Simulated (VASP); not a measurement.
# Ba (Pm-3m) in VASP: further runs

The runs below take Ba through electric field gradients, density of states, with PBE.

Everything below comes from runs of VASP 6.6.1. Logs are shortened: lines on timing, memory, paths and dates and some standing lists are left out, and cuts for length are marked.

## 1. The cell of the first run

It takes space group Pm-3m (No. 221, cubic). Conventional cell: a = 4.015 Å, b = 4.015 Å, c = 4.015 Å, α = 90.00°, β = 90.00°, γ = 90.00°. Ba (site symmetry m-3m) has 6 Ba at 4.01 Å within 5.3 Å.

## 2. Electric field gradients, PBE (volume scaled by 1.05)

The input, INCAR:

```
SYSTEM = Ba
PREC     = Accurate       ! precision mode
ENCUT    = 520            ! plane-wave cutoff, eV
EDIFF    = 1E-8           ! SCF threshold, eV
ISMEAR   = -1             ! smearing method
SIGMA    = 0.05           ! smearing width, eV
LREAL    = .False.        ! projectors in reciprocal space
LASPH    = .True.         ! aspherical terms in the spheres
NELM     = 80             ! most SCF steps
ALGO     = Normal         ! electronic algorithm
ISIF     = 2              ! what is computed and relaxed
LWAVE    = .False.        ! write WAVECAR
LCHARG   = .False.        ! write CHGCAR
GGA      = PE             ! functional
LEFG     = .True.       
NBANDS   = 11             ! bands
```

The input, KPOINTS:

```
Automatic mesh
0
Gamma
  13 13 13
  0 0 0
```

The input, POSCAR:

```
Ba
1.0
    4.0149363295      0.0000000000      0.0000000000
    0.0000000000      4.0149363295      0.0000000000
    0.0000000000      0.0000000000      4.0149363295
Ba
1
Direct
    0.0000000000      0.0000000000      0.0000000000
```

Potentials or basis: VASP PAW PBE potentials, release 64 (Ba_sv).

Launch:

```sh
> cat potpaw_PBE.64/Ba_sv/POTCAR > POTCAR
> mpirun -np 1 vasp_std > vasp.out
```

OUTCAR:

```text
SYSTEM = Ba
   PREC = Accurate
   ENCUT = 520
   EDIFF = 1E-8
   ISMEAR = -1
   LREAL = .False.
   LASPH = .True.
   NELM = 80
   ISIF = 2
   GGA = PE

 ion  position               nearest neighbor table
   1  0.000  0.000  0.000-

  LATTYP: Found a simple cubic cell.
 ALAT       =     4.0149363295

  Lattice vectors:

 A1 = (   4.0149363295,   0.0000000000,   0.0000000000)
 A2 = (   0.0000000000,   4.0149363295,   0.0000000000)
 A3 = (   0.0000000000,   0.0000000000,   4.0149363295)

Analysis of symmetry for initial positions (statically):
=====================================================================
 Subroutine PRICEL returns:
 Original cell was already a primitive cell.

 Routine SETGRP: Setting up the symmetry group for a
 simple cubic supercell.

 Subroutine GETGRP returns: Found 48 space group operations
 (whereof 48 operations were pure point group operations)
 out of a pool of 48 trial point group operations.

The static configuration has the point symmetry O_h .

Analysis of symmetry for dynamics (positions and initial velocities):
=====================================================================
 Subroutine PRICEL returns:
 Original cell was already a primitive cell.

 Routine SETGRP: Setting up the symmetry group for a
 simple cubic supercell.

 Subroutine GETGRP returns: Found 48 space group operations
 (whereof 48 operations were pure point group operations)
 out of a pool of 48 trial point group operations.

The dynamic configuration has the point symmetry O_h .

 Subroutine INISYM returns: Found 48 space group operations
 (whereof 48 operations are pure point group operations),
 and found     1 'primitive' translations

----------------------------------------------------------------------------------------

                                     Primitive cell

  volume of cell :      64.7196

  direct lattice vectors                    reciprocal lattice vectors
     4.014936330  0.000000000  0.000000000     0.249069952  0.000000000  0.000000000
     0.000000000  4.014936330  0.000000000     0.000000000  0.249069952  0.000000000
     0.000000000  0.000000000  4.014936330     0.000000000  0.000000000  0.249069952

  length of vectors
     4.014936330  4.014936330  4.014936330     0.249069952  0.249069952  0.249069952

[... 124 lines left out ...]
  free energy    TOTEN  =        -1.60020181 eV

  energy without entropy =       -1.59525511  energy(sigma->0) =       -1.59772846

 E-fermi :   1.4887     XC(G=0):  -7.3069

 val. band max:        1.4673620024   @ k =   0.4615   0.4615   0.4615
 cond. band min:       1.5305920147   @ k =   0.4615   0.4615   0.4615
 fundamental gap:      0.0632300123
 Fermi energy:         1.4886522849

 k-point     1 :       0.0000    0.0000    0.0000
  band No.  band energies     occupation
      1     -27.7333      2.00000
      2     -12.6089      2.00000
      3     -12.6089      2.00000
      4     -12.6089      2.00000
      5      -1.0777      2.00000
      6       1.5590      0.39366
      7       1.5590      0.39366
      8       6.1149      0.00000
      9       6.1149      0.00000
     10       6.1149      0.00000
     11       8.8070      0.00000
[... 309 lines left out ...]
 k-point    24 :       0.3846    0.3077    0.0000
  band No.  band energies     occupation
      1     -27.6588      2.00000
      2     -13.0951      2.00000
      3     -12.9670      2.00000
      4     -12.5225      2.00000
      5       0.9503      1.99996
      6       1.7605      0.00867
      7       3.5575      0.00000
      8       4.1095      0.00000
      9       4.4717      0.00000
     10       4.8913      0.00000
     11       7.5249      0.00000

 [... further k-points ...]

------------------------ aborting loop because EDIFF is reached ----------------------------------------

  FORCE on cell =-STRESS in cart. coord.  units (eV):
  Direction    XX          YY          ZZ          XY          YZ          ZX
  --------------------------------------------------------------------------------------
  -------------------------------------------------------------------------------------
  Total       -0.0985915     -0.0985915     -0.0985915     -0.0000000     -0.0000000      0.0000000
  in kB       -2.4406975     -2.4406975     -2.4406975     -0.0000000     -0.0000000      0.0000000
  external PRESSURE =      -2.4406975 kB  Pullay stress =       0.0000000 kB

 VOLUME and BASIS-vectors are now :
 -----------------------------------------------------------------------------
  energy-cutoff  :      520.00
  volume of cell :       64.72
      direct lattice vectors                 reciprocal lattice vectors
     4.014936330  0.000000000  0.000000000     0.249069952  0.000000000  0.000000000
     0.000000000  4.014936330  0.000000000     0.000000000  0.249069952  0.000000000
     0.000000000  0.000000000  4.014936330     0.000000000  0.000000000  0.249069952

 POSITION                                       TOTAL-FORCE (eV/Angst)
 -----------------------------------------------------------------------------------
      0.00000      0.00000      0.00000         0.000000      0.000000      0.000000
 -----------------------------------------------------------------------------------
    total drift:                               -0.000000      0.000000     -0.000000

  FREE ENERGIE OF THE ION-ELECTRON SYSTEM (eV)
  ---------------------------------------------------
  free  energy   TOTEN  =        -1.6002018138 eV

  energy  without entropy=       -1.5952551141  energy(sigma->0) =       -1.59772846

 Electric field gradients (V/A^2)
---------------------------------------------------------------------
 ion       V_xx      V_yy      V_zz      V_xy      V_xz      V_yz
---------------------------------------------------------------------
   1       0.000    -0.000    -0.000     0.000     0.000    -0.000
---------------------------------------------------------------------

 Electric field gradients after diagonalization (V/A^2)
 (convention: |V_zz| > |V_xx| > |V_yy|)
----------------------------------------------------------------------
 ion       V_xx      V_yy      V_zz     asymmetry (V_yy - V_xx)/ V_zz
----------------------------------------------------------------------
   1      -0.000     0.000    -0.000      -0.275
----------------------------------------------------------------------

           NMR quadrupolar parameters

 Cq : quadrupolar parameter    Cq=e*Q*V_zz/h
 eta: asymmetry parameters     (V_yy - V_xx)/ V_zz
 Q  : nuclear electric quadrupole moment in mb (millibarn)
----------------------------------------------------------------------
 ion       Cq(MHz)       eta       Q (mb)
----------------------------------------------------------------------
   1      -0.000      -0.275       1.000
----------------------------------------------------------------------
```

OSZICAR:

```text
N       E                     dE             d eps       ncg     rms          rms(c)
DAV:   1     0.567155928608E+02    0.56716E+02   -0.42404E+03  1848   0.748E+02
DAV:   2     0.123206001526E+01   -0.55484E+02   -0.53944E+02  2211   0.139E+02
DAV:   3    -0.151439971777E+01   -0.27465E+01   -0.27326E+01  2346   0.317E+01
DAV:   4    -0.159452647774E+01   -0.80127E-01   -0.80007E-01  2387   0.498E+00
DAV:   5    -0.159710659494E+01   -0.25801E-02   -0.25799E-02  2522   0.709E-01    0.179E+00
DAV:   6    -0.159818300596E+01   -0.10764E-02   -0.60497E-03  2378   0.656E-01    0.105E+00
DAV:   7    -0.159987319051E+01   -0.16902E-02   -0.13077E-02  2259   0.107E+00    0.708E-02
DAV:   8    -0.160020229736E+01   -0.32911E-03   -0.59104E-04  2407   0.174E-01    0.330E-02
DAV:   9    -0.160020244330E+01   -0.14594E-06   -0.13119E-05  2209   0.286E-02    0.294E-03
DAV:  10    -0.160020237168E+01    0.71618E-07   -0.86576E-07  2896   0.636E-03    0.159E-03
DAV:  11    -0.160020187437E+01    0.49731E-06   -0.11760E-07  2224   0.313E-03    0.665E-04
DAV:  12    -0.160020181525E+01    0.59125E-07   -0.11747E-08  2206   0.916E-04    0.697E-05
DAV:  13    -0.160020181381E+01    0.14387E-08   -0.56747E-10  1152   0.185E-04
   1 F= -.16002018E+01 E0= -.15977285E+01  d E =-.494670E-02
```

It took 28 s on 1 thread of Intel Xeon Platinum 8488C (Sapphire Rapids), shared host; peak memory 0.2 GiB.

What came out:

```yaml
Free_energy: -1.6002 eV
Pressure: -0.2 GPa
Band_gap_on_the_k_mesh: 0.06 eV, direct
```

Levels at points of the mesh, in eV from the valence-band top:
| k point | band 2 | band 3 | band 4 | band 5 | band 6 | band 7 | band 8 | band 9 |
| --- | --- | --- | --- | --- | --- | --- | --- | --- |
| (0.00, 0.00, 0.00) | -14.08 | -14.08 | -14.08 | -2.55 | 0.09 | 0.09 | 4.65 | 4.65 |

Caveat: the cell differs from its parent crystal (volume scaled by 1.05); without QUAD_EFG the Cq values of the log hold for a quadrupole moment of 1 mb, not for the nuclei; spin-orbit coupling is left out, which moves the levels of the heavy elements. A k mesh can miss the band edges.

## 3. Density of states, PBE

This run uses another cell than the first one, of 61.64 Å³/atom, 0.952 times its volume.

The input, POSCAR:

```
Ba
1.0
    3.9501679661      0.0000000000      0.0000000000
    0.0000000000      3.9501679661      0.0000000000
    0.0000000000      0.0000000000      3.9501679661
Ba
1
Direct
    0.0000000000      0.0000000000      0.0000000000
```

The input, INCAR.step1:

```
PREC = Accurate
ENCUT = 520
EDIFF = 1E-6
ISMEAR = -1
SIGMA = 0.05
LREAL = F
LASPH = T
NELM = 100
ALGO = Normal
ISIF = 2
LWAVE = F
LCHARG = T
GGA = PE
NBANDS = 11
```

The input, KPOINTS.step1:

```
Automatic mesh
0
Gamma
  13 13 13
```

The input, INCAR.step2:

```
PREC = Accurate
ENCUT = 520
EDIFF = 1E-6
ISMEAR = -5
SIGMA = 0.05
LREAL = F
LASPH = T
NELM = 100
ALGO = Normal
ISIF = 2
LWAVE = F
LCHARG = F
GGA = PE
LORBIT = 10
NEDOS = 2001
ICHARG = 11
```

The input, KPOINTS.step2:

```
Automatic mesh
0
Gamma
  20 20 20
```

Potentials or basis: VASP PAW PBE potentials, release 64 (Ba_sv).

Launch:

```sh
> cat potpaw_PBE.64/Ba_sv/POTCAR > POTCAR
> cp INCAR.step1 INCAR
> cp KPOINTS.step1 KPOINTS
> mpirun -np 1 vasp_std > vasp.out
> cp INCAR.step2 INCAR
> cp KPOINTS.step2 KPOINTS
> mpirun -np 1 vasp_std > vasp.out
```

OUTCAR:

```text
PREC = Accurate
   ENCUT = 520
   EDIFF = 1E-6
   ISMEAR = -5
   LREAL = F
   LASPH = T
   NELM = 100
   ISIF = 2
   GGA = PE
   LORBIT = 10
   ICHARG = 11

 ion  position               nearest neighbor table
   1  0.000  0.000  0.000-

  LATTYP: Found a simple cubic cell.
 ALAT       =     3.9501679661

  Lattice vectors:

 A1 = (   3.9501679661,   0.0000000000,   0.0000000000)
 A2 = (   0.0000000000,   3.9501679661,   0.0000000000)
 A3 = (   0.0000000000,   0.0000000000,   3.9501679661)

Analysis of symmetry for initial positions (statically):
=====================================================================
 Subroutine PRICEL returns:
 Original cell was already a primitive cell.

 Routine SETGRP: Setting up the symmetry group for a
 simple cubic supercell.

 Subroutine GETGRP returns: Found 48 space group operations
 (whereof 48 operations were pure point group operations)
 out of a pool of 48 trial point group operations.

The static configuration has the point symmetry O_h .

Analysis of symmetry for dynamics (positions and initial velocities):
[... 159 lines left out ...]
 E-fermi :   1.6498     XC(G=0):  -7.4629

 val. band max:        1.6738238647   @ k =   0.5000   0.2000   0.1000
 cond. band min:       1.6430247215   @ k =   0.5000   0.5000   0.4500
 fundamental gap:     -0.0307991432
 Fermi energy:         1.6498124255

 k-point     1 :       0.0000    0.0000    0.0000
  band No.  band energies     occupation
      1     -27.5181      2.00000
      2     -12.3537      2.00000
      3     -12.3537      2.00000
      4     -12.3537      2.00000
      5      -0.9303      2.00000
      6       1.6917      0.00000
      7       1.6917      0.00000
      8       6.5011      0.00000
      9       6.5011      0.00000
[... 265 lines left out ...]
 k-point    24 :       0.2000    0.1000    0.0000
  band No.  band energies     occupation
      1     -27.4924      2.00000
      2     -12.6060      2.00000
      3     -12.4030      2.00000
      4     -12.3248      2.00000
      5      -0.2412      2.00000
      6       1.9831      0.00000
      7       2.3248      0.00000
      8       5.0051      0.00000
      9       5.4490      0.00000

 [... further k-points ...]
[... 5 lines left out ...]
  --------------------------------------------------------------------------------------
  -------------------------------------------------------------------------------------
  Total        0.0404736      0.0404736      0.0404736      0.0000000      0.0000000      0.0000000
  in kB        1.0520489      1.0520489      1.0520489      0.0000000      0.0000000      0.0000000
  external PRESSURE =       1.0520489 kB  Pullay stress =       0.0000000 kB

 VOLUME and BASIS-vectors are now :
 -----------------------------------------------------------------------------
  energy-cutoff  :      520.00
  volume of cell :       61.64
      direct lattice vectors                 reciprocal lattice vectors
     3.950167966  0.000000000  0.000000000     0.253153792  0.000000000  0.000000000
     0.000000000  3.950167966  0.000000000     0.000000000  0.253153792  0.000000000
     0.000000000  0.000000000  3.950167966     0.000000000  0.000000000  0.253153792

 POSITION                                       TOTAL-FORCE (eV/Angst)
 -----------------------------------------------------------------------------------
      0.00000      0.00000      0.00000         0.000000      0.000000      0.000000
 -----------------------------------------------------------------------------------
    total drift:                                0.000000     -0.000000     -0.000000

  FREE ENERGIE OF THE ION-ELECTRON SYSTEM (eV)
  ---------------------------------------------------
  free  energy   TOTEN  =        -1.5992442088 eV

  energy  without entropy=       -1.5992442088  energy(sigma->0) =       -1.59924421

 total charge

# of ion       s       p       d       tot
------------------------------------------
    1        2.057   5.548   0.319   7.924
```

OUTCAR.step1:

```text
PREC = Accurate
   ENCUT = 520
   EDIFF = 1E-6
   ISMEAR = -1
   LREAL = F
[... 554 lines left out ...]

 POSITION                                       TOTAL-FORCE (eV/Angst)
 -----------------------------------------------------------------------------------
      0.00000      0.00000      0.00000         0.000000      0.000000      0.000000
 -----------------------------------------------------------------------------------
    total drift:                                0.000000      0.000000     -0.000000

  FREE ENERGIE OF THE ION-ELECTRON SYSTEM (eV)
  ---------------------------------------------------
  free  energy   TOTEN  =        -1.6015360679 eV

  energy  without entropy=       -1.5968172937  energy(sigma->0) =       -1.59917668
```

OSZICAR.step1:

```text
N       E                     dE             d eps       ncg     rms          rms(c)
DAV:   1     0.547916827688E+02    0.54792E+02   -0.42517E+03  1848   0.754E+02
DAV:   2     0.112580833668E+01   -0.53666E+02   -0.52290E+02  2216   0.138E+02
DAV:   3    -0.151510632043E+01   -0.26409E+01   -0.26295E+01  2410   0.313E+01
DAV:   4    -0.159870439621E+01   -0.83598E-01   -0.83481E-01  2348   0.495E+00
DAV:   5    -0.160121685243E+01   -0.25125E-02   -0.25123E-02  2571   0.675E-01    0.189E+00
DAV:   6    -0.160049941839E+01    0.71743E-03   -0.71685E-03  2323   0.696E-01    0.111E+00
DAV:   7    -0.160119293184E+01   -0.69351E-03   -0.14722E-02  2247   0.110E+00    0.709E-02
DAV:   8    -0.160153726198E+01   -0.34433E-03   -0.58583E-04  2349   0.186E-01    0.317E-02
DAV:   9    -0.160153799956E+01   -0.73758E-06   -0.13606E-05  2269   0.273E-02    0.345E-03
DAV:  10    -0.160153643206E+01    0.15675E-05   -0.11943E-06  2285   0.856E-03    0.998E-04
DAV:  11    -0.160153606791E+01    0.36415E-06   -0.73748E-08  1155   0.185E-03
   1 F= -.16015361E+01 E0= -.15991767E+01  d E =-.471877E-02
```

It took 66 s on 1 thread of Intel Xeon Platinum 8488C (Sapphire Rapids), shared host; peak memory 0.29 GiB.

Results:

```yaml
Valence_electrons_inside_the_program's_atomic_spheres: Ba 7.92
```

Caveat: spin-orbit coupling is left out, which moves the levels of the heavy elements; tetrahedron occupations give inexact forces and stress in metals.
